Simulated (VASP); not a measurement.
A run of VASP 6.6.1:

INCAR

```
SYSTEM = GaBPN
PREC = Accurate
ENCUT = 520
EDIFF = 1E-7
ISMEAR = 0
SIGMA = 0.05
LREAL = .FALSE.
LASPH = .TRUE.
NELM = 120
ALGO = Normal
ISIF = 2
LWAVE = .FALSE.
LCHARG = .FALSE.
LDIPOL = .TRUE.
IDIPOL = 3
DIPOL = 0.5 0.5 0.371
GGA = PE
IVDW = 12
IBRION = 2
NSW = 40
EDIFFG = -0.003
GGA_COMPAT = .FALSE.
NELMIN = 4
NELMDL = -8
```

The input KPOINTS:

```
Automatic mesh
0
G
  9 9 1
  0 0 0
```

Contents of POSCAR:

```
GaBPN
1.0
    3.2063209334      0.0000000000      0.0000000000
   -1.6031604667      2.7767553810      0.0000000000
    0.0000000000      0.0000000000     17.5000000000
B P Ga N
1 1 1 1
Selective dynamics
Direct
    0.3333333333      0.6666666667      0.2571428571  F F F
    0.6666666667      0.3333333333      0.2571428571  F F T
    0.3333333333      0.6666666667      0.4839142857  F F T
    0.0000000000      1.0000000000      0.4839142857  F F T
```

Potentials or basis: VASP PAW PBE potentials, release 64 (B, P, Ga_d, N).

The run is started by

```bash
$ cat potpaw_PBE.64/B/POTCAR potpaw_PBE.64/P/POTCAR potpaw_PBE.64/Ga_d/POTCAR potpaw_PBE.64/N/POTCAR > POTCAR
$ mpirun -np 1 vasp_std > vasp.out
```

Hardware: 1 thread of Oxide Virtual Turin-like Processor (shared host).

Q: Estimate the wall time of this run.

A: Wall time 8.5 min on 1 thread of Oxide Virtual Turin-like Processor, with other jobs on the host, peak memory 0.28 GiB. Counts: scf iterations 352, k points 12, ion steps 29.
